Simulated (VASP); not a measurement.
Here is a VASP 6.6.1 calculation.

The input INCAR:

```
ALGO = Normal ; EDIFF = 1E-8
ENCUT = 520 ; GGA = PE
ISIF = 2 ; ISMEAR = -1
LASPH = T ; LCHARG = F
LEFG = T ; LREAL = F
LWAVE = F ; NBANDS = 12
NELM = 100 ; PREC = Accurate
SIGMA = 0.05
```

The input KPOINTS:

```
k-points
0
Gamma
  14 14 16
```

File POSCAR:

```
Ga
1.0
   -1.3676700000      1.4122500000      2.2290000000
    1.4122500000     -1.3676700000      2.2290000000
    1.3957500000      1.3957500000     -2.2009200000
Ga
1
Direct
    0.0000000000      0.0000000000      0.0000000000
```

Potentials or basis: VASP PAW PBE potentials, release 64 (Ga_d).

Command:

```bash
$ cat potpaw_PBE.64/Ga_d/POTCAR > POTCAR
$ mpirun -np 1 vasp_std > vasp.out
```

Task: Estimate the band gap on the k mesh.

Result: Zero (an odd number of electrons rules out a gap without spin polarisation).

Task: Estimate the pressure.

Result: 4.4 GPa.

Electric field gradients, principal values (V/Å²):
```csv
atom,least,middle,greatest (by size)
1 Ga,-10.494,-10.857,21.351
```

Caveat: the cell differs from its parent crystal (equal xy, yz and zx shear strains of +2 %); the cell stands under pressure; without QUAD_EFG the Cq values of the log hold for a quadrupole moment of 1 mb, not for the nuclei.

The VASP run behind this took 64 s (wall time) on one MPI rank of Intel Xeon Platinum 8488C (Sapphire Rapids). The host was shared with other jobs, which can slow a run.
